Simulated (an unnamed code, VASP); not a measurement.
**One calculation of Ga, two programs**

```
Ga
1.0
    -2.59560    2.59560    1.36298
     2.59560   -2.59560    1.36298
     2.59560    2.59560   -1.36298
Ga
2
Direct
  0.00000 0.00000 0.00000
  0.75000 0.25000 0.50000
```

Alike in both runs: functional PBEsol; k mesh 18 × 18 × 18; occupations gaussian, width 0.1 eV; no spin polarisation.

The unnamed code relaxed the structure, and its values are those at the end. VASP's run is a single point on that final structure, the one shown.

|  | VASP | unnamed code |
| --- | --- | --- |
| version | VASP 6.6.1 | unnamed code |
| potentials or method | VASP PAW PBE potentials, release 64 (Ga_d) | scalar-relativistic, plane waves, PAW |
| plane-wave cutoff (eV) | 520 | 420 |
| valence electrons in the cell | 26 | 26 |

|  | VASP | unnamed code | unnamed code less VASP |
| --- | --- | --- | --- |
| gap on the k mesh at the Fermi level (eV) | none | none | - |
| pressure (GPa) | 0.1 | 0.0 | -0.06 |

VASP's potentials were made for PBE, not for PBEsol. A gap of «none» marks a metal or a gap that the smearing closes.

Cost of the runs:

- unnamed code: 131 s of wall time on 1 thread of an Intel Xeon at 2.7 GHz, started by `dft run input.yaml --threads 1 --pin off --max-ram 2560MiB --backend cpu --events-out ev --progress --plain --runs-dir out`.

Each time is that of a single run on a shared host, so it is rough. The unnamed code's time covers its whole relaxation, of 6 steps. The unnamed code was a development build. These times show the scale of the cost.
